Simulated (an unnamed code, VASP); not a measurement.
# PtSe2 in VASP and in the unnamed code

```xyz
3
Lattice="3.7240 0.0000 0.0000 -1.8620 3.2251 0.0000 0.0000 0.0000 5.0620" Properties=species:S:1:pos:R:3 pbc="T T T"
Pt    0.0000    0.0000    0.0000
Se    1.8620    1.0750    3.7965
Se    0.0000    2.1501    1.2655
```

Alike in both runs: task relaxation of cell and atoms; functional RPBE; dispersion D3(BJ); k mesh 8 × 8 × 5; occupations fermi-dirac, width 0.05 eV; no spin polarisation.

|  | VASP | unnamed code |
| --- | --- | --- |
| version | VASP 6.6.1 | unnamed code |
| potentials or method | VASP PAW PBE potentials, release 64 (Pt, Se) | unnamed-code PAW |
| plane-wave cutoff (eV) | 600 | 420 |
| valence electrons in the cell | 22 | 50 |

|  | VASP | unnamed code | unnamed code less VASP |
| --- | --- | --- | --- |
| relaxed volume (Å³/atom) | 16.38 | 16.38 | -0.005 |
| relaxed length of the cell vector where the two differ most in proportion (Å) | 4.229 | 4.226 | -0.0031 |

VASP's potentials were made for PBE, not for RPBE. VASP's potentials hold 22 valence electrons a cell and the unnamed code's 50, so a difference there can come from the potentials and not from the codes.

Spin-orbit coupling is off throughout. Noted on VASP's run: the volume moved by over 15 %. Noted on the unnamed code's run: the volume moved by over 15 %; the plane-wave basis is chosen anew once the cell has moved, so the energies of steps on either side of that aren't comparable.

How long it took:

- unnamed code: 31 s of wall time on 2 threads of an Intel Xeon at 2.5 GHz (Skylake/Cascade Lake), started by `dft run input.yaml --threads 2 --pin off --max-ram 5632MiB --backend cpu --events-out ev --progress --plain --runs-dir out`.

Each run was timed once on a host shared with other jobs, which can slow it. The unnamed code's time covers its whole relaxation, of 8 steps. The unnamed code was a development build.
